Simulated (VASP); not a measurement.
# PbS (Fm-3m) in VASP: single point with r2SCAN+D3(BJ)

Aim: the single point of PbS with r2SCAN+D3(BJ).

All numbers are computed with VASP 6.6.1; they aren't measurements. Logs are shortened: lines on timing, memory, paths and dates and some standing lists are left out, and cuts for length are marked.

### 1 The cell of the first run

The structure is cubic, space group Fm-3m (No. 225). Conventional cell: a = 5.936 Å, b = 5.936 Å, c = 5.936 Å, α = 90.00°, β = 90.00°, γ = 90.00°. Pb (site symmetry m-3m) has 6 S at 2.97 Å within 3.9 Å. Within 3.9 Å of S (site symmetry m-3m) lie 6 Pb at 2.97 Å.

### 2 Single point, r2SCAN+D3(BJ)

POSCAR reads:

```
PbS
1.0
    0.0000000000      2.9679615380      2.9679615380
    2.9679615380      0.0000000000      2.9679615380
    2.9679615380      2.9679615380      0.0000000000
Pb S
1 1
Direct
    0.0000000000      0.0000000000      0.0000000000
    0.5000000000      0.5000000000      0.5000000000
```

INCAR.step1 reads:

```
SYSTEM = PbS
  PREC = Accurate
  ENCUT = 550
  ISMEAR = -1
  SIGMA = 0.1
  LREAL = .FALSE.
  LASPH = .TRUE.
  NELM = 120
  NBANDS = 17
  GGA = PE
  ALGO = Normal
  EDIFF = 1E-5
  LWAVE = .TRUE.
  LCHARG = .FALSE.
  GGA_COMPAT = .FALSE.
```

INCAR.step2 reads:

```
SYSTEM = PbS
  PREC = Accurate
  ENCUT = 550
  EDIFF = 1E-6
  ISMEAR = -1
  SIGMA = 0.1
  LREAL = .FALSE.
  LASPH = .TRUE.
  NELM = 120
  ALGO = Normal
  ISIF = 2
  LWAVE = .FALSE.
  LCHARG = .FALSE.
  METAGGA = R2SCAN
  LMIXTAU = .TRUE.
  IVDW = 12
  VDW_S6 = 1.0
  VDW_S8 = 0.78981345
  VDW_A1 = 0.49484001
  VDW_A2 = 5.73083694
  NBANDS = 17
  ISTART = 1
  GGA_COMPAT = .FALSE.
```

KPOINTS reads:

```
regular mesh
0
G
  5 5 5
  0 0 0
```

Potentials or basis: VASP PAW PBE potentials, release 64 (Pb_d, S).

Started as:

```console
$ cat potpaw_PBE.64/Pb_d/POTCAR potpaw_PBE.64/S/POTCAR > POTCAR
$ cp INCAR.step1 INCAR
$ mpirun -np 1 vasp_std > vasp.out
$ cp INCAR.step2 INCAR
$ mpirun -np 1 vasp_std > vasp.out
```

OUTCAR:

```text
SYSTEM = PbS
   PREC = Accurate
   ENCUT = 550
   EDIFF = 1E-6
   ISMEAR = -1
   LREAL = .FALSE.
   LASPH = .TRUE.
   NELM = 120
   ISIF = 2
   METAGGA = R2SCAN
   IVDW = 12
   ISTART = 1
 IVDW          = 12

 ion  position               nearest neighbor table
   1  0.000  0.000  0.000-   2 2.97   2 2.97   2 2.97   2 2.97   2 2.97   2 2.97
   2  0.500  0.500  0.500-   1 2.97   1 2.97   1 2.97   1 2.97   1 2.97   1 2.97

  LATTYP: Found a face centered cubic cell.
 ALAT       =     5.9359230760

  Lattice vectors:

 A1 = (   0.0000000000,   2.9679615380,   2.9679615380)
 A2 = (   2.9679615380,   0.0000000000,   2.9679615380)
 A3 = (   2.9679615380,   2.9679615380,   0.0000000000)

Analysis of symmetry for initial positions (statically):
=====================================================================
 Subroutine PRICEL returns:
 Original cell was already a primitive cell.

 Routine SETGRP: Setting up the symmetry group for a
 face centered cubic supercell.

 Subroutine GETGRP returns: Found 48 space group operations
 (whereof 48 operations were pure point group operations)
 out of a pool of 48 trial point group operations.

The static configuration has the point symmetry O_h .

Analysis of symmetry for dynamics (positions and initial velocities):
=====================================================================
 Subroutine PRICEL returns:
 Original cell was already a primitive cell.

 Routine SETGRP: Setting up the symmetry group for a
 face centered cubic supercell.

 Subroutine GETGRP returns: Found 48 space group operations
 (whereof 48 operations were pure point group operations)
 out of a pool of 48 trial point group operations.

The dynamic configuration has the point symmetry O_h .

 Subroutine INISYM returns: Found 48 space group operations
 (whereof 48 operations are pure point group operations),
 and found     1 'primitive' translations

----------------------------------------------------------------------------------------

                                     Primitive cell

  volume of cell :      52.2883

  direct lattice vectors                    reciprocal lattice vectors
     0.000000000  2.967961538  2.967961538    -0.168465795  0.168465795  0.168465795
     2.967961538  0.000000000  2.967961538     0.168465795 -0.168465795  0.168465795
     2.967961538  2.967961538  0.000000000     0.168465795  0.168465795 -0.168465795

  length of vectors
     4.197331460  4.197331460  4.197331460     0.291791316  0.291791316  0.291791316

  position of ions in fractional coordinates (direct lattice)
     0.000000000  0.000000000  0.000000000
     0.500000000  0.500000000  0.500000000

  ion indices of the primitive-cell ions
   primitive index   ion index
                 1           1
                 2           2

----------------------------------------------------------------------------------------

 KPOINTS: regular mesh

Automatic generation of k-mesh.
 Grid dimensions read from file:
 generate k-points for:    5    5    5

 Generating k-lattice:

  Cartesian coordinates                     Fractional coordinates (reciprocal lattice)
    -0.033693159  0.033693159  0.033693159     0.200000000  0.000000000  0.000000000
     0.033693159 -0.033693159  0.033693159     0.000000000  0.200000000  0.000000000
     0.033693159  0.033693159 -0.033693159     0.000000000  0.000000000  0.200000000

  Length of vectors
     0.058358263  0.058358263  0.058358263

  Shift w.r.t. Gamma in fractional coordinates (k-lattice)
     0.000000000  0.000000000  0.000000000

 Subroutine IBZKPT returns following result:
 ===========================================

 Found     10 irreducible k-points:

 Following reciprocal coordinates:
            Coordinates               Weight
  0.000000  0.000000  0.000000      1.000000
  0.200000  0.000000  0.000000      8.000000
  0.400000  0.000000  0.000000      8.000000
  0.200000  0.200000  0.000000      6.000000
  0.400000  0.200000  0.000000     24.000000
 -0.400000  0.200000  0.000000     24.000000
 -0.200000  0.200000  0.000000     12.000000
  0.400000  0.400000  0.000000      6.000000
 -0.400000  0.400000  0.000000     12.000000
 -0.400000  0.400000  0.200000     24.000000
   k-points           NKPTS =     10   k-points in BZ     NKDIM =     10   number of bands    NBANDS=     17
   number of dos      NEDOS =    301   number of ions     NIONS =      2
   total plane-waves  NPLWV =  32768
   dimension x,y,z NGX =    32 NGY =   32 NGZ =   32
   dimension x,y,z NGXF=    64 NGYF=   64 NGZF=   64
   ions per type =               1   1
   NGX,Y,Z   is equivalent  to a cutoff of  12.67, 12.67, 12.67 a.u.
   NGXF,Y,Z  is equivalent  to a cutoff of  25.35, 25.35, 25.35 a.u.
 SYSTEM =  PbS
   PREC   = accura    normal or accurate (medium, high low for compatibility)
   ISTART =      1    job   : 0-new  1-cont  2-samecut
   ICHARG =      0    charge: 1-file 2-atom 10-const
   ISPIN  =      1    spin polarized calculation?
   LNONCOLLINEAR =      F non collinear calculations
   LSORBIT =      F    spin-orbit coupling
   LASPH  =      T    aspherical Exc in radial PAW
   ENCUT  =  550.0 eV  40.42 Ry    6.36 a.u.   8.03  8.03  8.03*2*pi/ulx,y,z
   NELM   =    120;   NELMIN=  2; NELMDL=  0     # of ELM steps
   EDIFF  = 0.1E-05   stopping-criterion for ELM
   LREAL  =      F    real-space projection
[... 7 lines left out ...]
   TEBEG  =    0.0;   TEEND  =   0.0 temperature during run
   PSTRESS=    0.0 pullay stress
   NELECT =      20.0000    total number of electrons
   NUPDOWN=      -1.0000    fix difference up-down
   EMIN   =  10.00;   EMAX   =-10.00  energy-range for DOS
   EFERMI =   0.00;   METHOD = LEGACY
   ISMEAR =    -1;   SIGMA  =   0.10  broadening in eV -4-tet -1-fermi 0-gaus
   EFERMI_NEDOS =   21; number of points for ismear=-14 and -15
   IALGO  =     38    algorithm
   IMIX   =      4    mixing-type and parameters
     AMIX     =   0.40;   BMIX     =  1.00
     AMIX_MAG =   1.60;   BMIX_MAG =  1.00
  volume/ion in A,a.u.               =      26.14       176.43
  Fermi-wavevector in a.u.,A,eV,Ry     =   1.188365  2.245684 19.214306  1.412212
  Thomas-Fermi vector in A             =   2.324496
   LORBIT       =      0    0 simple, 1 ext, 2 COOP (PROOUT), +10 PAW based schemes
   METAGGA = R2SCAN    functional components
   LHFCALC =     F    Hartree Fock is set to
   AEXX    =    0.0000 exact exchange contribution
   IVDW    =    12    specifies the selected vdW correction
   LEPSILON=     F    determine dielectric tensor
   LRPA    =     F    only Hartree local field effects (RPA)
 non-spin polarized calculation
  energy-cutoff  :      550.00
  volume of cell :       52.29
 maximum number of plane-waves:      1539
   NGX = 17   NGY = 17   NGZ = 17

 number of electron      19.9999998 magnetization

 Free energy of the ion-electron system (eV)
  ---------------------------------------------------
  ext. energy  EPLUGINS =         0.00000000
  ---------------------------------------------------
  free energy    TOTEN  =       -65.61731433 eV

  energy without entropy =      -65.61717256  energy(sigma->0) =      -65.61724344

 E-fermi :   6.0625     XC(G=0): -10.2470

 val. band max:        5.3106976300   @ k =   0.4000   0.0000   0.0000
 cond. band min:       6.7987567943   @ k =   0.4000   0.0000   0.0000
 fundamental gap:      1.4880591643
 Fermi energy:         6.0624787135

 k-point     1 :       0.0000    0.0000    0.0000
  band No.  band energies     occupation
      1     -11.7805      2.00000
      2     -11.7805      2.00000
      3     -11.7805      2.00000
      4     -11.7650      2.00000
      5     -11.7650      2.00000
      6      -8.5282      2.00000
[... 9 lines left out ...]
     16      12.8120      0.00000
     17      14.7415      0.00000

 k-point     2 :       0.2000    0.0000    0.0000
  band No.  band energies     occupation
      1     -11.7809      2.00000
      2     -11.7809      2.00000
      3     -11.7790      2.00000
      4     -11.7604      2.00000
      5     -11.7604      2.00000
      6      -8.1918      2.00000
[... 9 lines left out ...]
     16      13.6674      0.00000
     17      17.2554      0.00000

 k-point     3 :       0.4000    0.0000    0.0000
  band No.  band energies     occupation
      1     -11.7977      2.00000
      2     -11.7977      2.00000
      3     -11.7776      2.00000
      4     -11.7365      2.00000
      5     -11.7365      2.00000
      6      -7.4542      2.00000
[... 9 lines left out ...]
     16      15.6066      0.00000
     17      17.6814      0.00000

 k-point     4 :       0.2000    0.2000    0.0000
  band No.  band energies     occupation
      1     -11.8044      2.00000
      2     -11.7891      2.00000
      3     -11.7605      2.00000
      4     -11.7605      2.00000
      5     -11.7562      2.00000
      6      -8.0654      2.00000
[... 9 lines left out ...]
     16      15.2562      0.00000
     17      15.7459      0.00000

 k-point     5 :       0.4000    0.2000    0.0000
  band No.  band energies     occupation
      1     -11.8399      2.00000
      2     -11.7849      2.00000
      3     -11.7702      2.00000
      4     -11.7470      2.00000
      5     -11.7328      2.00000
      6      -7.4248      2.00000
[... 9 lines left out ...]
     16      16.5986      0.00000
     17      17.7042      0.00000

 k-point     6 :      -0.4000    0.2000    0.0000
  band No.  band energies     occupation
      1     -11.8339      2.00000
      2     -11.7842      2.00000
      3     -11.7678      2.00000
      4     -11.7484      2.00000
      5     -11.7352      2.00000
      6      -7.0955      2.00000
[... 9 lines left out ...]
     16      15.6219      0.00000
     17      18.0474      0.00000

 k-point     7 :      -0.2000    0.2000    0.0000
  band No.  band energies     occupation
      1     -11.7979      2.00000
      2     -11.7848      2.00000
      3     -11.7741      2.00000
      4     -11.7583      2.00000
      5     -11.7470      2.00000
      6      -7.6899      2.00000
[... 9 lines left out ...]
     16      16.1093      0.00000
     17      16.4365      0.00000

 k-point     8 :       0.4000    0.4000    0.0000
  band No.  band energies     occupation
      1     -11.9137      2.00000
      2     -11.8031      2.00000
      3     -11.7419      2.00000
      4     -11.7263      2.00000
      5     -11.7263      2.00000
      6      -7.0407      2.00000
[... 9 lines left out ...]
     16      18.0723      0.00000
     17      18.3149      0.00000

 k-point     9 :      -0.4000    0.4000    0.0000
  band No.  band energies     occupation
      1     -11.9068      2.00000
      2     -11.7908      2.00000
      3     -11.7530      2.00000
      4     -11.7317      2.00000
      5     -11.7255      2.00000
      6      -6.8189      2.00000
[... 9 lines left out ...]
     16      17.5053      0.00000
     17      18.7462      0.00000

 k-point    10 :      -0.4000    0.4000    0.2000
  band No.  band energies     occupation
      1     -11.8749      2.00000
      2     -11.7761      2.00000
      3     -11.7693      2.00000
      4     -11.7470      2.00000
      5     -11.7267      2.00000
      6      -6.9338      2.00000
[... 9 lines left out ...]
     16      17.7733      0.00000
     17      17.9530      0.00000

------------------------ aborting loop because EDIFF is reached ----------------------------------------

 Edisp (eV)   -0.32758

 E8    (eV) :    -0.1159

  FORCE on cell =-STRESS in cart. coord.  units (eV):
  Direction    XX          YY          ZZ          XY          YZ          ZX
  --------------------------------------------------------------------------------------
  -------------------------------------------------------------------------------------
  Total      -0.00029    -0.00029    -0.00029     0.00000    -0.00000    -0.00000
  in kB      -0.00878    -0.00878    -0.00878     0.00000    -0.00000    -0.00000
  external pressure =       -0.01 kB  Pullay stress =        0.00 kB

 VOLUME and BASIS-vectors are now :
 -----------------------------------------------------------------------------
  energy-cutoff  :      550.00
  volume of cell :       52.29
      direct lattice vectors                 reciprocal lattice vectors
     0.000000000  2.967961538  2.967961538    -0.168465795  0.168465795  0.168465795
     2.967961538  0.000000000  2.967961538     0.168465795 -0.168465795  0.168465795
     2.967961538  2.967961538  0.000000000     0.168465795  0.168465795 -0.168465795

 POSITION                                       TOTAL-FORCE (eV/Angst)
 -----------------------------------------------------------------------------------
      0.00000      0.00000      0.00000         0.000000     -0.000000      0.000000
      2.96796      2.96796      2.96796        -0.000000      0.000000     -0.000000
 -----------------------------------------------------------------------------------
    total drift:                                0.000000     -0.000000     -0.000000

  FREE ENERGIE OF THE ION-ELECTRON SYSTEM (eV)
  ---------------------------------------------------
  free  energy   TOTEN  =       -65.9448961534 eV

  energy  without entropy=      -65.9447543827  energy(sigma->0) =      -65.94482527
```

Wall time 62 s (1 thread of Intel Xeon (Emerald Rapids), shared host); peak memory 0.2 GiB.

Results:

- Free energy: -65.9449 eV
- Pressure: 0.0 GPa
- Dispersion energy per atom: -0.164 eV

Caveat: this odd mesh misses L, so gap, dielectric constants and Born charges aren't listed; the PAW data sets were made with another functional, which shifts forces and pressure a little; spin-orbit coupling is left out, which moves the levels of the heavy elements.
